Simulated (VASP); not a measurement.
# Pt (Fm-3m) in VASP: further runs

Runs on Pt. Level: PBE. Tasks: single point, relaxation of cell and atoms.

All numbers are computed with VASP 6.6.1; they aren't measurements. Logs are shortened: lines on timing, memory, paths and dates and some standing lists are left out, and cuts for length are marked.

## 1. The cell of the first run

Symmetry: Fm-3m, No. 225, cubic system. Conventional cell: a = 3.972 Å, b = 3.972 Å, c = 3.972 Å, α = 90.00°, β = 90.00°, γ = 90.00°. Within 3.7 Å of Pt (site symmetry m-3m) lie 12 Pt at 2.81 Å.

## 2. Single point, PBE

INCAR

```
PREC = Accurate ; ENCUT = 520
EDIFF = 1E-6 ; ISMEAR = -1
SIGMA = 0.1 ; LREAL = False
LASPH = True ; NELM = 60
ALGO = Normal ; ISIF = 2
LWAVE = False ; LCHARG = False
GGA = PE ; NBANDS = 11
```

KPOINTS

```
Automatic mesh
0
Gamma
  19 19 19
```

POSCAR

```
Pt
1.0
    0.0000000000      1.9859426440      1.9859426440
    1.9859426440      0.0000000000      1.9859426440
    1.9859426440      1.9859426440      0.0000000000
Pt
1
Direct
    0.0000000000      0.0000000000      0.0000000000
```

Potentials or basis: VASP PAW PBE potentials, release 64 (Pt).

Run with:

```sh
> cat potpaw_PBE.64/Pt/POTCAR > POTCAR
> mpirun -np 1 vasp_std > vasp.out
```

OUTCAR:

```text
PREC = Accurate
   ENCUT = 520
   EDIFF = 1E-6
   ISMEAR = -1
   LREAL = False
   LASPH = True
   NELM = 60
   ISIF = 2
   GGA = PE

 ion  position               nearest neighbor table
   1  0.000  0.000  0.000-

  LATTYP: Found a face centered cubic cell.
 ALAT       =     3.9718852880

  Lattice vectors:

 A1 = (   0.0000000000,   1.9859426440,   1.9859426440)
 A2 = (   1.9859426440,   0.0000000000,   1.9859426440)
 A3 = (   1.9859426440,   1.9859426440,   0.0000000000)

Analysis of symmetry for initial positions (statically):
=====================================================================
 Subroutine PRICEL returns:
 Original cell was already a primitive cell.

 Routine SETGRP: Setting up the symmetry group for a
 face centered cubic supercell.

 Subroutine GETGRP returns: Found 48 space group operations
 (whereof 48 operations were pure point group operations)
 out of a pool of 48 trial point group operations.

The static configuration has the point symmetry O_h .

Analysis of symmetry for dynamics (positions and initial velocities):
=====================================================================
 Subroutine PRICEL returns:
 Original cell was already a primitive cell.

 Routine SETGRP: Setting up the symmetry group for a
 face centered cubic supercell.

 Subroutine GETGRP returns: Found 48 space group operations
 (whereof 48 operations were pure point group operations)
 out of a pool of 48 trial point group operations.

The dynamic configuration has the point symmetry O_h .

 Subroutine INISYM returns: Found 48 space group operations
 (whereof 48 operations are pure point group operations),
 and found     1 'primitive' translations

----------------------------------------------------------------------------------------

                                     Primitive cell

  volume of cell :      15.6650

  direct lattice vectors                    reciprocal lattice vectors
     0.000000000  1.985942644  1.985942644    -0.251769608  0.251769608  0.251769608
     1.985942644  0.000000000  1.985942644     0.251769608 -0.251769608  0.251769608
     1.985942644  1.985942644  0.000000000     0.251769608  0.251769608 -0.251769608

  length of vectors
     2.808547021  2.808547021  2.808547021     0.436077752  0.436077752  0.436077752

  position of ions in fractional coordinates (direct lattice)
     0.000000000  0.000000000  0.000000000

  ion indices of the primitive-cell ions
   primitive index   ion index
                 1           1

----------------------------------------------------------------------------------------

 KPOINTS: Automatic mesh

Automatic generation of k-mesh.
 Grid dimensions read from file:
 generate k-points for:   19   19   19

 Generating k-lattice:

  Cartesian coordinates                     Fractional coordinates (reciprocal lattice)
    -0.013251032  0.013251032  0.013251032     0.052631579  0.000000000  0.000000000
     0.013251032 -0.013251032  0.013251032     0.000000000  0.052631579  0.000000000
     0.013251032  0.013251032 -0.013251032     0.000000000  0.000000000  0.052631579

  Length of vectors
     0.022951461  0.022951461  0.022951461

  Shift w.r.t. Gamma in fractional coordinates (k-lattice)
     0.000000000  0.000000000  0.000000000

 Subroutine IBZKPT returns following result:
 ===========================================

 Found    220 irreducible k-points:

 Following reciprocal coordinates:
            Coordinates               Weight
  0.000000  0.000000  0.000000      1.000000
  0.052632  0.000000  0.000000      8.000000
  0.105263  0.000000  0.000000      8.000000
  0.157895  0.000000  0.000000      8.000000
  0.210526  0.000000  0.000000      8.000000
  0.263158  0.000000  0.000000      8.000000
[... 16 lines left out ...]
 -0.315789  0.052632  0.000000     24.000000
 -0.263158  0.052632  0.000000     24.000000
 [... further k-points ...]
   k-points           NKPTS =    220   k-points in BZ     NKDIM =    220   number of bands    NBANDS=     11
   number of dos      NEDOS =    301   number of ions     NIONS =      1
   total plane-waves  NPLWV =  13824
   dimension x,y,z NGX =    24 NGY =   24 NGZ =   24
   dimension x,y,z NGXF=    48 NGYF=   48 NGZF=   48
   ions per type =               1
   NGX,Y,Z   is equivalent  to a cutoff of  14.21, 14.21, 14.21 a.u.
   NGXF,Y,Z  is equivalent  to a cutoff of  28.41, 28.41, 28.41 a.u.
 SYSTEM =  unknown system
   PREC   = accura    normal or accurate (medium, high low for compatibility)
   ISTART =      0    job   : 0-new  1-cont  2-samecut
   ICHARG =      2    charge: 1-file 2-atom 10-const
   ISPIN  =      1    spin polarized calculation?
   LNONCOLLINEAR =      F non collinear calculations
   LSORBIT =      F    spin-orbit coupling
   LASPH  =      T    aspherical Exc in radial PAW
   ENCUT  =  520.0 eV  38.22 Ry    6.18 a.u.   5.22  5.22  5.22*2*pi/ulx,y,z
   NELM   =     60;   NELMIN=  2; NELMDL= -5     # of ELM steps
   EDIFF  = 0.1E-05   stopping-criterion for ELM
   LREAL  =      F    real-space projection
   EDIFFG = 0.1E-04   stopping-criterion for IOM
   NSW    =      0    number of steps for IOM
   IBRION =     -1    ionic relax: 0-MD 1-quasi-New 2-CG
   NFREE  =      0    steps in history (QN), initial steepest desc. (CG)
   ISIF   =      2    stress and relaxation
   ISYM   =      2    0-nonsym 1-usesym 2-fastsym
   POTIM  = 0.5000    time-step for ionic-motion
   TEBEG  =    0.0;   TEEND  =   0.0 temperature during run
   PSTRESS=    0.0 pullay stress
   NELECT =      10.0000    total number of electrons
   NUPDOWN=      -1.0000    fix difference up-down
   EMIN   =  10.00;   EMAX   =-10.00  energy-range for DOS
   EFERMI =   0.00;   METHOD = LEGACY
   ISMEAR =    -1;   SIGMA  =   0.10  broadening in eV -4-tet -1-fermi 0-gaus
   EFERMI_NEDOS =   21; number of points for ismear=-14 and -15
   IALGO  =     38    algorithm
   IMIX   =      4    mixing-type and parameters
     AMIX     =   0.40;   BMIX     =  1.00
     AMIX_MAG =   1.60;   BMIX_MAG =  1.00
  volume/ion in A,a.u.               =      15.66       105.71
  Fermi-wavevector in a.u.,A,eV,Ry     =   1.409607  2.663771 27.034676  1.986993
  Thomas-Fermi vector in A             =   2.531646
   LORBIT       =      0    0 simple, 1 ext, 2 COOP (PROOUT), +10 PAW based schemes
   GGA     = PE    functional components
   LHFCALC =     F    Hartree Fock is set to
   AEXX    =    0.0000 exact exchange contribution
   IVDW    =     0    specifies the selected vdW correction
   LEPSILON=     F    determine dielectric tensor
   LRPA    =     F    only Hartree local field effects (RPA)
 non-spin polarized calculation
  energy-cutoff  :      520.00
  volume of cell :       15.66
 maximum number of plane-waves:       440
 NGX is ok and might be reduce to    24

 number of electron      10.0000002 magnetization

 Free energy of the ion-electron system (eV)
  ---------------------------------------------------
  ext. energy  EPLUGINS =         0.00000000
  ---------------------------------------------------
  free energy    TOTEN  =        -6.13012876 eV

  energy without entropy =       -6.07310323  energy(sigma->0) =       -6.10161600

 E-fermi :  10.5504     XC(G=0): -13.2632

 val. band max:       10.5492079270   @ k =  -0.4737   0.1053   0.0000
 cond. band min:      10.5524599987   @ k =  -0.4737   0.2105   0.0526
 fundamental gap:      0.0032520716
 Fermi energy:        10.5504465515

 k-point     1 :       0.0000    0.0000    0.0000
  band No.  band energies     occupation
      1       0.7536      2.00000
      2       6.9885      2.00000
      3       6.9885      2.00000
      4       6.9885      2.00000
      5       9.0116      2.00000
      6       9.0116      2.00000
      7      25.2881      0.00000
      8      30.0393      0.00000
      9      30.0393      0.00000
     10      30.0393      0.00000
     11      35.2459      0.00000

 k-point     2 :       0.0526    0.0000    0.0000
  band No.  band energies     occupation
      1       0.8614      2.00000
      2       6.9415      2.00000
      3       7.0309      2.00000
      4       7.0309      2.00000
      5       8.9882      2.00000
      6       8.9882      2.00000
      7      25.4518      0.00000
      8      29.4341      0.00000
      9      30.2004      0.00000
     10      30.2004      0.00000
     11      35.8971      0.00000

 k-point     3 :       0.1053    0.0000    0.0000
  band No.  band energies     occupation
      1       1.1763      2.00000
      2       6.8184      2.00000
      3       7.1438      2.00000
      4       7.1438      2.00000
      5       8.9360      2.00000
      6       8.9360      2.00000
      7      25.8997      0.00000
      8      28.1338      0.00000
      9      30.6695      0.00000
     10      30.6695      0.00000
     11      36.6496      0.00000

 k-point     4 :       0.1579    0.0000    0.0000
  band No.  band energies     occupation
      1       1.6698      2.00000
      2       6.6726      2.00000
      3       7.2787      2.00000
      4       7.2787      2.00000
      5       8.9124      2.00000
      6       8.9124      2.00000
      7      26.4091      0.00000
      8      26.6929      0.00000
      9      31.3997      0.00000
     10      31.3997      0.00000
     11      35.2606      0.00000
[... 239 lines left out ...]
 k-point    22 :      -0.3684    0.0526    0.0000
  band No.  band energies     occupation
      1       3.6635      2.00000
      2       7.0118      2.00000
      3       7.1082      2.00000
      4       8.2123      2.00000
      5       9.9595      1.99459
      6      10.6277      0.63204
      7      18.6906      0.00000
      8      25.5134      0.00000
      9      29.4235      0.00000
     10      30.8546      0.00000
     11      36.0528      0.00000

 k-point    23 :      -0.3158    0.0526    0.0000
  band No.  band energies     occupation
      1       3.5149      2.00000
      2       7.1194      2.00000
      3       7.2284      2.00000
      4       7.3456      2.00000
      5       9.5228      1.99993
      6      10.1742      1.95462
      7      20.6358      0.00000
      8      26.0736      0.00000
      9      30.1869      0.00000
     10      32.2711      0.00000
     11      34.5187      0.00000

 k-point    24 :      -0.2632    0.0526    0.0000
  band No.  band energies     occupation
      1       3.1497      2.00000
      2       6.7201      2.00000
      3       7.2924      2.00000
      4       7.3544      2.00000
      5       9.1011      2.00000
      6       9.7386      1.99940
      7      22.6011      0.00000
      8      26.6965      0.00000
      9      30.9988      0.00000
     10      33.1981      0.00000
     11      33.9345      0.00000

 [... further k-points ...]
[... 5 lines left out ...]
  --------------------------------------------------------------------------------------
  -------------------------------------------------------------------------------------
  Total       -0.0472576     -0.0472576     -0.0472576      0.0000000      0.0000000     -0.0000000
  in kB       -4.8333891     -4.8333891     -4.8333891      0.0000000      0.0000000     -0.0000000
  external PRESSURE =      -4.8333891 kB  Pullay stress =       0.0000000 kB

 VOLUME and BASIS-vectors are now :
 -----------------------------------------------------------------------------
  energy-cutoff  :      520.00
  volume of cell :       15.66
      direct lattice vectors                 reciprocal lattice vectors
     0.000000000  1.985942644  1.985942644    -0.251769608  0.251769608  0.251769608
     1.985942644  0.000000000  1.985942644     0.251769608 -0.251769608  0.251769608
     1.985942644  1.985942644  0.000000000     0.251769608  0.251769608 -0.251769608

 POSITION                                       TOTAL-FORCE (eV/Angst)
 -----------------------------------------------------------------------------------
      0.00000      0.00000      0.00000         0.000000      0.000000      0.000000
 -----------------------------------------------------------------------------------
    total drift:                               -0.000000      0.000000     -0.000000

  FREE ENERGIE OF THE ION-ELECTRON SYSTEM (eV)
  ---------------------------------------------------
  free  energy   TOTEN  =        -6.1301287616 eV

  energy  without entropy=       -6.0731032289  energy(sigma->0) =       -6.10161600
```

Wall time 23 s (1 thread of Intel Xeon 8481C, shared host); peak memory 0.17 GiB.

Results:

```
Free energy            : -6.1301 eV
Pressure               : -0.5 GPa
Band gap on the k mesh : zero (bands 5 and 6 overlap by 2.06 eV)
```

Caveat: spin-orbit coupling is left out, which moves the levels of the heavy elements.

## 3. Relaxation of cell and atoms, PBE

INCAR

```
ALGO = Normal
EDIFF = 1E-6
EDIFFG = -0.005
ENCUT = 600
GGA = PE
IBRION = 2
ISIF = 3
ISMEAR = -1
LASPH = T
LCHARG = F
LREAL = F
LWAVE = F
NELM = 100
NSW = 60
PREC = Accurate
SIGMA = 0.1
```

KPOINTS

```
k-points
0
Gamma
  19 19 19
```

POSCAR

```
Pt
1.0
    0.0000000000      1.9857740511      1.9857740511
    1.9857740511      0.0000000000      1.9857740511
    1.9857740511      1.9857740511      0.0000000000
Pt
1
Direct
    0.0000000000      0.0000000000      0.0000000000
```

Potentials or basis: VASP PAW PBE potentials, release 64 (Pt).

Run with:

```sh
> cat potpaw_PBE.64/Pt/POTCAR > POTCAR
> mpirun -np 1 vasp_std > vasp.out
```

OUTCAR:

```text
EDIFF = 1E-6
   EDIFFG = -0.005
   ENCUT = 600
   GGA = PE
   IBRION = 2
   ISIF = 3
   ISMEAR = -1
   LASPH = T
   LREAL = F
   NELM = 100
   NSW = 60
   PREC = Accurate

 ion  position               nearest neighbor table
   1  0.000  0.000  0.000-

  LATTYP: Found a face centered cubic cell.
 ALAT       =     3.9715481022

  Lattice vectors:

 A1 = (   0.0000000000,   1.9857740511,   1.9857740511)
 A2 = (   1.9857740511,   0.0000000000,   1.9857740511)
 A3 = (   1.9857740511,   1.9857740511,   0.0000000000)

Analysis of symmetry for initial positions (statically):
=====================================================================
 Subroutine PRICEL returns:
 Original cell was already a primitive cell.

 Routine SETGRP: Setting up the symmetry group for a
 face centered cubic supercell.

[... 244 lines left out ...]
 E-fermi :  10.5812     XC(G=0): -13.2730

 val. band max:       10.5802254594   @ k =  -0.4737   0.1053   0.0000
 cond. band min:      10.5834462756   @ k =  -0.4737   0.2105   0.0526
 fundamental gap:      0.0032208162
 Fermi energy:        10.5812421091

 k-point     1 :       0.0000    0.0000    0.0000
  band No.  band energies     occupation
      1       0.7663      2.00000
      2       7.0094      2.00000
      3       7.0094      2.00000
      4       7.0094      2.00000
      5       9.0382      2.00000
      6       9.0382      2.00000
      7      25.3148      0.00000
      8      30.0756      0.00000
      9      30.0756      0.00000
[... 265 lines left out ...]
 k-point    24 :      -0.2632    0.0526    0.0000
  band No.  band energies     occupation
      1       3.1652      2.00000
      2       6.7403      2.00000
      3       7.3140      2.00000
      4       7.3761      2.00000
      5       9.1277      2.00000
      6       9.7671      1.99942
      7      22.6435      0.00000
      8      26.7300      0.00000
      9      31.0496      0.00000

 [... further k-points ...]
[... 5 lines left out ...]
  --------------------------------------------------------------------------------------
  -------------------------------------------------------------------------------------
  Total        0.0018799      0.0018799      0.0018799      0.0000000      0.0000000      0.0000000
  in kB        0.1925958      0.1925958      0.1925958      0.0000000      0.0000000      0.0000000
  external PRESSURE =       0.1925958 kB  Pullay stress =       0.0000000 kB
[... 16 lines left out ...]
  FREE ENERGIE OF THE ION-ELECTRON SYSTEM (eV)
  ---------------------------------------------------
  free  energy   TOTEN  =        -6.1303279968 eV

  energy  without entropy=       -6.0734256157  energy(sigma->0) =       -6.10187681

 reached required accuracy - stopping structural energy minimisation
```

OSZICAR:

```text
N       E                     dE             d eps       ncg     rms          rms(c)
DAV:   1     0.418452813381E+02    0.41845E+02   -0.59444E+03  4016   0.116E+03
DAV:   2    -0.597981679091E+01   -0.47825E+02   -0.46096E+02  4164   0.197E+02
DAV:   3    -0.650827684470E+01   -0.52846E+00   -0.51392E+00  4656   0.209E+01
DAV:   4    -0.651022220180E+01   -0.19454E-02   -0.19449E-02  4628   0.133E+00
[... 16 lines left out ...]
DAV:   1    -0.613130064266E+01   -0.11056E-02   -0.22486E-02  4030   0.159E+00    0.203E-01
DAV:   2    -0.613037661191E+01    0.92403E-03   -0.28624E-03  3983   0.468E-01    0.814E-02
DAV:   3    -0.613032646454E+01    0.50147E-04   -0.25633E-04  4135   0.131E-01    0.469E-02
DAV:   4    -0.613032797437E+01   -0.15098E-05   -0.95721E-06  4361   0.245E-02    0.155E-03
DAV:   5    -0.613032799676E+01   -0.22387E-07   -0.12804E-07  2055   0.318E-03
   3 F= -.61303280E+01 E0= -.61018768E+01  d E =-.243919E-04
```

It took 40 s on 1 thread of Intel Xeon 8481C, shared host; peak memory 0.17 GiB.

Results:

| Item | Value |
| --- | --- |
| Free energy | -6.1303 eV |
| Relaxed volume | 15.64 Å³/atom |
| Relaxed cell | a = 2.807 Å, b = 2.807 Å, c = 2.807 Å, α = 60.00°, β = 60.00°, γ = 60.00° |
| Space group after relaxing (to 0.1 Å) | Fm-3m (No. 225) |
| Energy gained by relaxing | 0.0 meV/atom |
| Ionic steps | 3 |
| Pressure after relaxing | 0.0 GPa |
| Band gap on the k mesh | zero (bands 5 and 6 overlap by 2.07 eV) |

Final structure:
```cif
data_structure
_symmetry_space_group_name_H-M 'P 1'
_symmetry_Int_Tables_number 1
_cell_length_a 2.8070
_cell_length_b 2.8070
_cell_length_c 2.8070
_cell_angle_alpha 60.000
_cell_angle_beta 60.000
_cell_angle_gamma 60.000
_cell_volume 15.64
loop_
_atom_site_label
_atom_site_type_symbol
_atom_site_fract_x
_atom_site_fract_y
_atom_site_fract_z
_atom_site_occupancy
Pt1 Pt 0.00000 0.00000 0.00000 1
```

Levels at points of the mesh, in eV from the Fermi level:
```
           k point  band 1  band 2  band 3  band 4  band 5  band 6  band 7  band 8  band 9
(0.00, 0.00, 0.00)   -9.81   -3.57   -3.57   -3.57   -1.54   -1.54   14.73   19.49   19.49
```

Caveat: spin-orbit coupling is left out, which moves the levels of the heavy elements.

(Continued in part 2 of 2.)
